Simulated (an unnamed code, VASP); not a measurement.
**Ba2Be in VASP and in the unnamed code**

```
CELL_PARAMETERS angstrom
4.12006 0.00000 0.00000
0.00000 4.12006 0.00000
0.00000 0.00000 8.22680
ATOMIC_POSITIONS crystal
Ba 0.00000 0.00000 0.00000
Ba 0.50000 0.50000 0.00000
Ba 0.00000 0.50000 0.63600
Ba 0.50000 0.00000 0.36400
Be 0.00000 0.50000 0.27300
Be 0.50000 0.00000 0.72700
```

Change from the starting cell: species swapped into the NdS2 type (P4/nmm, No. 129).

Alike in both runs: task relaxation of cell and atoms; functional PBE; k mesh 4 × 4 × 2; occupations gaussian, width 0.1 eV; no spin polarisation.

|  | VASP | unnamed code |
| --- | --- | --- |
| version | VASP 6.6.1 | unnamed code |
| potentials or method | VASP PAW PBE potentials, release 64 (Ba_sv, Be), cutoff 600 eV | scalar-relativistic, plane waves, PAW |
| valence electrons in the cell | 44 | 44 |

```csv
,VASP,unnamed code,unnamed code less VASP
"gap on the k mesh at the Fermi level, each at its own relaxed structure (eV)",none,none,-
relaxed volume (Å³/atom),40.30,39.74,-0.555
relaxed length of the cell vector where the two differ most in proportion (Å),8.198,8.335,+0.1377
```

A gap of «none» marks a metal or a gap that the smearing closes.

The k mesh is coarse, so the values compare programs but aren't converged. Spin-orbit coupling is off throughout. Noted on VASP's run: the volume moved by over 15 %.

Wall times: PBE cell relaxation in the unnamed code, 58 s on one thread of Intel Xeon Platinum 8259CL (Skylake/Cascade Lake). Each time covers all that its run computed. The hosts were shared with other jobs. The unnamed code was a development build.
